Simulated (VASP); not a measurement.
Write the native input for VASP 6.6.1 that does the following.

| Quantity | Value |
| --- | --- |
| Task | relaxation of cell and atoms |
| Functional | PBE |
| Potentials or basis | VASP PAW PBE potentials, release 64 (Cu) |
| Cutoff | 600 eV |
| k mesh | 15 × 15 × 15 |
| Occupations | gaussian, width 0.1 eV |
| Spin | no spin polarisation |
| Dipole correction | no |
| Further INCAR settings | ALGO = Normal; EDIFF = 1e-07; IBRION = 2; EDIFFG = -0.01; NSW = 80; ISIF = 3 |

The structure of Cu lies in POSCAR:

```
Cu
1.0
    0.0000000000      1.8075000000      1.8075000000
    1.8075000000      0.0000000000      1.8075000000
    1.8075000000      1.8075000000      0.0000000000
Cu
1
Direct
    0.0000000000      0.0000000000      0.0000000000
```

The input as run:

INCAR

```
SYSTEM = Cu
PREC = Accurate ; ENCUT = 600
EDIFF = 1E-7 ; ISMEAR = 0
SIGMA = 0.1 ; LREAL = .False.
LASPH = .True. ; NELM = 120
ALGO = Normal ; ISIF = 3
LWAVE = .False. ; LCHARG = .False.
GGA = PE ; IBRION = 2
NSW = 80 ; EDIFFG = -0.01
GGA_COMPAT = .False. ; NELMIN = 4
```

KPOINTS

```
regular mesh
0
Gamma
  15 15 15
  0 0 0
```

Potentials or basis: VASP PAW PBE potentials, release 64 (Cu).

Run with:

```bash
$ cat potpaw_PBE.64/Cu/POTCAR > POTCAR
$ mpirun -np 1 vasp_std > vasp.out
```

It gave:

* Relaxed volume: 11.99 Å³/atom
* Relaxed cell: a = 2.569 Å, b = 2.569 Å, c = 2.569 Å, α = 60.00°, β = 60.00°, γ = 60.00°
* Space group after relaxing (to 0.1 Å): Fm-3m (No. 225)
* Energy gained by relaxing: 1.2 meV/atom
* Ionic steps: 3
* Pressure after relaxing: 0.0 GPa
* Band gap on the k mesh: zero (an odd number of electrons rules out a gap without spin polarisation)

It took 32 s on 1 thread of Intel(R) Xeon(R) Processor (Emerald Rapids), on a shared host, peak memory 0.14 GiB.
